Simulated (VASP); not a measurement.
# Mo2PtO2 (I4/mmm) in VASP: single point with PBEsol

Aim: the single point of Mo2PtO2 with PBEsol.

Program: VASP 6.6.1. These are calculated values, not measurements. Logs are shortened: lines on timing, memory, paths and dates and some standing lists are left out, and cuts for length are marked.

## Step 1: The cell of the first run

The structure is tetragonal, space group I4/mmm (No. 139). Conventional cell: a = 3.115 Å, b = 3.115 Å, c = 11.103 Å, α = 90.00°, β = 90.00°, γ = 90.00°. Pt (site symmetry 4/mmm) has 2 O at 1.55 Å within 2.1 Å. O (site symmetry 4mm) has 1 Pt at 1.55 Å and 5 Mo at 2.11 to 2.23 Å within 2.3 Å. Mo (site symmetry 4mm) has 5 O at 2.11 to 2.23 Å and 4 Mo at 2.83 Å and 4 Pt at 2.90 Å within 2.9 Å.

## Step 2: Single point, PBEsol

INCAR

```
  ALGO = Normal
  EDIFF = 1E-6
  ENCUT = 600
  GGA = PS
  GGA_COMPAT = False
  ISIF = 2
  ISMEAR = -1
  LASPH = True
  LCHARG = False
  LREAL = False
  LWAVE = False
  NBANDS = 33
  NELM = 120
  PREC = Accurate
  SIGMA = 0.0227
```

KPOINTS

```
k-points
0
Gamma
  11 11 11
```

POSCAR

```
Mo2PtO2
1.0
    0.0000000000      3.1145400000      0.0000000000
    3.1145400000      0.0000000000      0.0000000000
    1.5572700000      1.5572700000     -5.5513500000
Pt O Mo
1 2 2
Direct
    0.0000000000      0.0000000000      0.0000000000
    0.1399000000      0.1399000000      0.7202000000
    0.8601000000      0.8601000000      0.2798000000
    0.3302000000      0.3302000000      0.3396000000
    0.6698000000      0.6698000000      0.6604000000
```

Potentials or basis: VASP PAW PBE potentials, release 64 (Pt, O, Mo_sv).

On the command line:

```sh
$ cat potpaw_PBE.64/Pt/POTCAR potpaw_PBE.64/O/POTCAR potpaw_PBE.64/Mo_sv/POTCAR > POTCAR
$ mpirun -np 1 vasp_std > vasp.out
```

OUTCAR:

```text
EDIFF = 1E-6
   ENCUT = 600
   GGA = PS
   ISIF = 2
   ISMEAR = -1
   LASPH = True
   LREAL = False
   NELM = 120
   PREC = Accurate

 ion  position               nearest neighbor table
   1  0.000  0.000  0.000-   2 1.55   3 1.55   4 2.90   5 2.90   5 2.90   5 2.90   4 2.90   4 2.90
                             5 2.90   4 2.90
   2  0.140  0.140  0.720-   1 1.55   4 2.11   5 2.23   5 2.23   5 2.23   5 2.23
   3  0.860  0.860  0.280-   1 1.55   5 2.11   4 2.23   4 2.23   4 2.23   4 2.23
   4  0.330  0.330  0.340-   2 2.11   3 2.23   3 2.23   3 2.23   3 2.23   5 2.83   5 2.83   5 2.83
                             5 2.83   1 2.90   1 2.90   1 2.90   1 2.90
   5  0.670  0.670  0.660-   3 2.11   2 2.23   2 2.23   2 2.23   2 2.23   4 2.83   4 2.83   4 2.83
                             4 2.83   1 2.90   1 2.90   1 2.90   1 2.90

  LATTYP: Found a body centered tetragonal cell.
 ALAT       =     3.1145400000
 C/A-ratio  =     3.5647960855

  Lattice vectors:

 A1 = (  -1.5572700000,   1.5572700000,   5.5513500000)
 A2 = (   1.5572700000,  -1.5572700000,   5.5513500000)
 A3 = (   1.5572700000,   1.5572700000,  -5.5513500000)

Analysis of symmetry for initial positions (statically):
=====================================================================
 Subroutine PRICEL returns:
 Original cell was already a primitive cell.

 Routine SETGRP: Setting up the symmetry group for a
 body centered tetragonal supercell.

 Subroutine GETGRP returns: Found 16 space group operations
 (whereof 16 operations were pure point group operations)
 out of a pool of 16 trial point group operations.

The static configuration has the point symmetry D_4h.

Analysis of symmetry for dynamics (positions and initial velocities):
=====================================================================
 Subroutine PRICEL returns:
 Original cell was already a primitive cell.

 Routine SETGRP: Setting up the symmetry group for a
 body centered tetragonal supercell.

 Subroutine GETGRP returns: Found 16 space group operations
 (whereof 16 operations were pure point group operations)
 out of a pool of 16 trial point group operations.

The dynamic configuration has the point symmetry D_4h.

 Subroutine INISYM returns: Found 16 space group operations
 (whereof 16 operations are pure point group operations),
 and found     1 'primitive' translations

----------------------------------------------------------------------------------------

                                     Primitive cell

  volume of cell :      53.8501

  direct lattice vectors                    reciprocal lattice vectors
     0.000000000  3.114540000  0.000000000     0.000000000  0.321074701  0.090068182
     3.114540000  0.000000000  0.000000000     0.321074701  0.000000000  0.090068182
     1.557270000  1.557270000 -5.551350000     0.000000000  0.000000000 -0.180136363

  length of vectors
     3.114540000  3.114540000  5.972241332     0.333468501  0.333468501  0.180136363

  position of ions in fractional coordinates (direct lattice)
     0.000000000  0.000000000  0.000000000
     0.139900000  0.139900000  0.720200000
     0.860100000  0.860100000  0.279800000
     0.330200000  0.330200000  0.339600000
     0.669800000  0.669800000  0.660400000

  ion indices of the primitive-cell ions
   primitive index   ion index
                 1           1
                 2           2
                 3           3
                 4           4
                 5           5

----------------------------------------------------------------------------------------

 KPOINTS: k-points

Automatic generation of k-mesh.
 Grid dimensions read from file:
 generate k-points for:   11   11   11

 Generating k-lattice:

  Cartesian coordinates                     Fractional coordinates (reciprocal lattice)
     0.000000000  0.029188609  0.008188017     0.090909091  0.000000000  0.000000000
     0.029188609  0.000000000  0.008188017     0.000000000  0.090909091  0.000000000
     0.000000000  0.000000000 -0.016376033     0.000000000  0.000000000  0.090909091

  Length of vectors
     0.030315318  0.030315318  0.016376033

  Shift w.r.t. Gamma in fractional coordinates (k-lattice)
     0.000000000  0.000000000  0.000000000

 Subroutine IBZKPT returns following result:
 ===========================================

 Found    126 irreducible k-points:

 Following reciprocal coordinates:
            Coordinates               Weight
  0.000000  0.000000  0.000000      1.000000
  0.090909  0.000000  0.000000      8.000000
  0.181818  0.000000 -0.000000      8.000000
  0.272727  0.000000  0.000000      8.000000
  0.363636  0.000000 -0.000000      8.000000
  0.454545  0.000000  0.000000      8.000000
[... 16 lines left out ...]
 -0.272727  0.181818 -0.000000     16.000000
 -0.181818  0.181818  0.000000      4.000000
 [... further k-points ...]
   k-points           NKPTS =    126   k-points in BZ     NKDIM =    126   number of bands    NBANDS=     33
   number of dos      NEDOS =    301   number of ions     NIONS =      5
   total plane-waves  NPLWV =  37632
   dimension x,y,z NGX =    28 NGY =   28 NGZ =   48
   dimension x,y,z NGXF=    56 NGYF=   56 NGZF=   96
   ions per type =               1   2   2
   NGX,Y,Z   is equivalent  to a cutoff of  14.95, 14.95, 13.36 a.u.
   NGXF,Y,Z  is equivalent  to a cutoff of  29.89, 29.89, 26.72 a.u.
 SYSTEM =  unknown system
   PREC   = accura    normal or accurate (medium, high low for compatibility)
   ISTART =      0    job   : 0-new  1-cont  2-samecut
   ICHARG =      2    charge: 1-file 2-atom 10-const
   ISPIN  =      1    spin polarized calculation?
   LNONCOLLINEAR =      F non collinear calculations
   LSORBIT =      F    spin-orbit coupling
   LASPH  =      T    aspherical Exc in radial PAW
   ENCUT  =  600.0 eV  44.10 Ry    6.64 a.u.   6.22  6.22 11.93*2*pi/ulx,y,z
   NELM   =    120;   NELMIN=  2; NELMDL= -5     # of ELM steps
   EDIFF  = 0.1E-05   stopping-criterion for ELM
   LREAL  =      F    real-space projection
   EDIFFG = 0.1E-04   stopping-criterion for IOM
   NSW    =      0    number of steps for IOM
   IBRION =     -1    ionic relax: 0-MD 1-quasi-New 2-CG
   NFREE  =      0    steps in history (QN), initial steepest desc. (CG)
   ISIF   =      2    stress and relaxation
   ISYM   =      2    0-nonsym 1-usesym 2-fastsym
   POTIM  = 0.5000    time-step for ionic-motion
   TEBEG  =    0.0;   TEEND  =   0.0 temperature during run
   PSTRESS=    0.0 pullay stress
   NELECT =      50.0000    total number of electrons
   NUPDOWN=      -1.0000    fix difference up-down
   EMIN   =  10.00;   EMAX   =-10.00  energy-range for DOS
   EFERMI =   0.00;   METHOD = LEGACY
   ISMEAR =    -1;   SIGMA  =   0.02  broadening in eV -4-tet -1-fermi 0-gaus
   EFERMI_NEDOS =   21; number of points for ismear=-14 and -15
   IALGO  =     38    algorithm
   IMIX   =      4    mixing-type and parameters
     AMIX     =   0.40;   BMIX     =  1.00
     AMIX_MAG =   1.60;   BMIX_MAG =  1.00
  volume/ion in A,a.u.               =      10.77        72.68
  Fermi-wavevector in a.u.,A,eV,Ry     =   1.597114  3.018109 34.705392  2.550774
  Thomas-Fermi vector in A             =   2.694771
   LORBIT       =      0    0 simple, 1 ext, 2 COOP (PROOUT), +10 PAW based schemes
   GGA     = PS    functional components
   LHFCALC =     F    Hartree Fock is set to
   AEXX    =    0.0000 exact exchange contribution
   IVDW    =     0    specifies the selected vdW correction
   LEPSILON=     F    determine dielectric tensor
   LRPA    =     F    only Hartree local field effects (RPA)
 non-spin polarized calculation
  energy-cutoff  :      600.00
  volume of cell :       53.85
 maximum number of plane-waves:      1812
 NGX is ok and might be reduce to    28

 number of electron      49.9999998 magnetization

 Free energy of the ion-electron system (eV)
  ---------------------------------------------------
  ext. energy  EPLUGINS =         0.00000000
  ---------------------------------------------------
  free energy    TOTEN  =       -32.63473489 eV

  energy without entropy =      -32.62494657  energy(sigma->0) =      -32.62984073

 E-fermi :  13.8470     XC(G=0): -13.8809

 val. band max:       13.8465432672   @ k =   0.4545   0.1818   0.0000
 cond. band min:      13.8485996299   @ k =  -0.3636   0.3636   0.0000
 fundamental gap:      0.0020563627
 Fermi energy:        13.8469985330

 k-point     1 :       0.0000    0.0000    0.0000
  band No.  band energies     occupation
      1     -47.9831      2.00000
      2     -47.8195      2.00000
      3     -22.3795      2.00000
      4     -22.1636      2.00000
      5     -22.1636      2.00000
      6     -21.9132      2.00000
[... 25 lines left out ...]
     32      15.2325      0.00000
     33      16.2396      0.00000

 k-point     2 :       0.0909    0.0000    0.0000
  band No.  band energies     occupation
      1     -47.9776      2.00000
      2     -47.8206      2.00000
      3     -22.3821      2.00000
      4     -22.2215      2.00000
      5     -22.1531      2.00000
      6     -21.8866      2.00000
[... 25 lines left out ...]
     32      15.8371      0.00000
     33      16.7273      0.00000

 k-point     3 :       0.1818    0.0000   -0.0000
  band No.  band energies     occupation
      1     -47.9621      2.00000
      2     -47.8245      2.00000
      3     -22.4008      2.00000
      4     -22.3427      2.00000
      5     -22.1232      2.00000
      6     -21.9113      2.00000
[... 25 lines left out ...]
     32      16.4362      0.00000
     33      17.9699      0.00000

 k-point     4 :       0.2727    0.0000    0.0000
  band No.  band energies     occupation
      1     -47.9392      2.00000
      2     -47.8321      2.00000
      3     -22.4711      2.00000
      4     -22.4561      2.00000
      5     -22.0787      2.00000
      6     -21.9479      2.00000
[... 673 lines left out ...]
     32      18.6575      0.00000
     33      19.3921      0.00000

 k-point    23 :      -0.2727    0.1818   -0.0000
  band No.  band energies     occupation
      1     -47.9231      2.00000
      2     -47.8325      2.00000
      3     -22.4550      2.00000
      4     -22.4093      2.00000
      5     -22.2320      2.00000
      6     -21.9839      2.00000
[... 25 lines left out ...]
     32      18.1989      0.00000
     33      20.0010      0.00000

 k-point    24 :      -0.1818    0.1818    0.0000
  band No.  band energies     occupation
      1     -47.9434      2.00000
      2     -47.8273      2.00000
      3     -22.4150      2.00000
      4     -22.3005      2.00000
      5     -22.2749      2.00000
      6     -21.9514      2.00000
[... 25 lines left out ...]
     32      17.4908      0.00000
     33      18.9282      0.00000

 [... further k-points ...]
[... 5 lines left out ...]
  --------------------------------------------------------------------------------------
  -------------------------------------------------------------------------------------
  Total        3.7117571      3.7117571     86.6166459      0.0000000     -0.0000000      0.0000000
  in kB      110.4342277    110.4342277   2577.0658122      0.0000000     -0.0000000      0.0000000
  external PRESSURE =     932.6447559 kB  Pullay stress =       0.0000000 kB

 VOLUME and BASIS-vectors are now :
 -----------------------------------------------------------------------------
  energy-cutoff  :      600.00
  volume of cell :       53.85
      direct lattice vectors                 reciprocal lattice vectors
     0.000000000  3.114540000  0.000000000     0.000000000  0.321074701  0.090068182
     3.114540000  0.000000000  0.000000000     0.321074701  0.000000000  0.090068182
     1.557270000  1.557270000 -5.551350000     0.000000000  0.000000000 -0.180136363

 POSITION                                       TOTAL-FORCE (eV/Angst)
 -----------------------------------------------------------------------------------
      0.00000      0.00000      0.00000         0.000000      0.000000      0.000000
      1.55727      1.55727     -3.99808        -0.000000     -0.000000     24.347286
      3.11454      3.11454     -1.55327         0.000000      0.000000    -24.347286
      1.55727      1.55727     -1.88524         0.000000      0.000000     -1.163793
      3.11454      3.11454     -3.66611        -0.000000     -0.000000      1.163793
 -----------------------------------------------------------------------------------
    total drift:                                0.000000      0.000000     -0.000000

  FREE ENERGIE OF THE ION-ELECTRON SYSTEM (eV)
  ---------------------------------------------------
  free  energy   TOTEN  =       -32.6347348916 eV

  energy  without entropy=      -32.6249465736  energy(sigma->0) =      -32.62984073
```

Wall time 7.1 min (1 thread of Intel Xeon (Emerald Rapids), shared host); peak memory 0.37 GiB.

Results:

```yaml
Free_energy: -32.6347 eV
Pressure: 93.3 GPa
Largest_force: 24.347 eV/Å
Band_gap_on_the_k_mesh: zero (bands 25 and 26 overlap by 1.80 eV)
```

Forces on the atoms (eV/Å):
```
Pt    0.000   0.000   0.000
O     0.000   0.000  24.347
O     0.000   0.000 -24.347
Mo    0.000   0.000  -1.164
Mo    0.000   0.000   1.164
```

Caveat: the stress differs along the axes, from 11 to 258 GPa; the PAW data sets were made with another functional, which shifts forces and pressure a little; spin-orbit coupling is left out, which moves the levels of the heavy elements.
